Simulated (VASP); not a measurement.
Runs of VASP 6.6.1 on Ga2SbP. Symmetry: P-4m2, No. 115, tetragonal system. The conventional cell has a = 4.093 Å, b = 4.093 Å, c = 5.803 Å, α = 90.00°, β = 90.00°, γ = 90.00°. Within 3.2 Å of P (site symmetry -4m2) lie 4 Ga at 2.42 Å. Within 3.2 Å of Ga (site symmetry 2mm) lie 2 P at 2.42 Å and 2 Sb at 2.60 Å. Sb (site symmetry -4m2) has 4 Ga at 2.60 Å within 3.4 Å. 

```tsv
k mesh	smearing	gap on the mesh (eV)	pressure (GPa)	largest force (eV/Å)
4 × 4 × 4, shifted	fermi-dirac 0.02 eV	(a)	2.4	0.08
4 × 4 × 4	fermi-dirac 0.02 eV	0.13	2.3	0.07
4 × 4 × 4	gaussian 0.01 eV	0.13	2.3	0.06
4 × 4 × 4	methfessel-paxton 0.05 eV	0.13	2.3	0.06
```

Alike in all rows: task single point; level PBE; potentials or basis VASP PAW PBE potentials, release 64 (P, Ga_d, Sb); no spin polarisation; cell as given; cutoff (eV) 500.

Problem. Fill in the values left out.

Solution. (a) 0.80.

Caveats: semilocal functionals underestimate gaps, and a narrow one can read as zero; spin-orbit coupling is left out, which moves the levels of the heavy elements; a shifted mesh leaves out Γ, where band edges can lie (at least some runs).

A k mesh can miss the band edges, and the runs leave out spin-orbit coupling on Ga, Sb.

Time and hardware: 4 timed runs behind this (PBE single point; inputs of 4 atoms) took 12 s to 1.7 min of wall time each, on one MPI rank of Intel Xeon (Emerald Rapids) or Intel Xeon 8481C. Launch command: `mpirun -np 1 vasp_std > vasp.out`. The hosts were shared, so the times are rough.
